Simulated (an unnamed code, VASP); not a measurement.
## EuS in VASP and in the unnamed code

INCAR

```
SYSTEM = EuS
ALGO = Normal
EDIFF = 1E-8
ENCUT = 520
GGA = PE
GGA_COMPAT = .False.
ISIF = 2
ISMEAR = -1
ISPIN = 2
LASPH = .True.
LCHARG = .False.
LEFG = .True.
LMAXMIX = 6
LORBIT = 11
LREAL = .False.
LWAVE = .False.
MAGMOM = 7 0
NBANDS = 22
NELM = 200
PREC = Accurate
SIGMA = 0.05
```

File KPOINTS:

```
k-points
0
Gamma
  10 10 10
  0 0 0
```

POSCAR

```
EuS
1.0
    0.0000000000      2.9785000000      2.9785000000
    2.9785000000      0.0000000000      2.9785000000
    2.9785000000      2.9785000000      0.0000000000
Eu S
1 1
Direct
    0.0000000000      0.0000000000      0.0000000000
    0.5000000000      0.5000000000      0.5000000000
```

Input for the unnamed code:

```yaml
crystal:
  lattice:
    - [0.0, 2.9785, 2.9785]
    - [2.9785, 0.0, 2.9785]
    - [2.9785, 2.9785, 0.0]
  atoms:
    - { symbol: Eu, position: [0.0, 0.0, 0.0], spin: 7.0 }
    - { symbol: S, position: [0.5, 0.5, 0.5] }
magnetization:
  spin_polarized: true
kpoints:
  mp_grid: { grid: [10, 10, 10] }
  band_path:
    path:
      - [0.0, 0.0, 0.0]
      - [0.5, 0.0, 0.5]
      - [0.625, 0.25, 0.625]
      - [0.375, 0.375, 0.75]
      - [0.0, 0.0, 0.0]
      - [0.5, 0.5, 0.5]
      - [0.5, 0.25, 0.75]
      - [0.5, 0.0, 0.5]
    npoints: 8
scf:
  occupations: { method: fermi_dirac, width: 0.05 }
hamiltonian:
  xc: pbe
  pseudopotentials: { kind: paw }
output:
  forces: true
  stress: true
  eigenvalues: true
  efg: { contact_densities: true }
  populations: true
  bader: true
  dos: { projected: true, de: 0.2, e_range: [-14, 8] }
```

Alike in both runs: task electric field gradients; functional PBE; k mesh 10 × 10 × 10; occupations fermi-dirac, width 0.05 eV; collinear spin.

```csv
,VASP,unnamed code
version,VASP 6.6.1,unnamed code
potentials or method,"VASP PAW PBE potentials, release 64 (Eu, S)","PAW with the unnamed code's default frozen-core files, scalar-relativistic"
plane-wave cutoff (eV),520,420
valence electrons in the cell,23,23
```

|  | VASP | unnamed code | unnamed code less VASP |
| --- | --- | --- | --- |
| pressure (GPa) | -2.8 | -2.5 | +0.33 |
| net moment per atom (μB) | 3.49 | 3.49 | +0.002 |
| size of the moment on the site where the two differ most (μB) | 6.59 | 6.76 | +0.172 |

Site moments also hang on the region over which each program counts them. The functional is the same, so the differences come from potentials, cutoffs and numerics.

Spin-orbit coupling is off throughout.

Cost of the runs:

- unnamed code: 24 s of wall time on 1 thread (processor not recorded), started by `dft run input.yaml --threads 1 --pin off --max-ram 3072MiB --backend cpu --events-out ev --progress --plain --runs-dir out`.

Each time is that of a single run on a host shared with other jobs, which can slow it. A time includes anything else that the run computed. The unnamed code was a development build. These times show the scale of the cost.
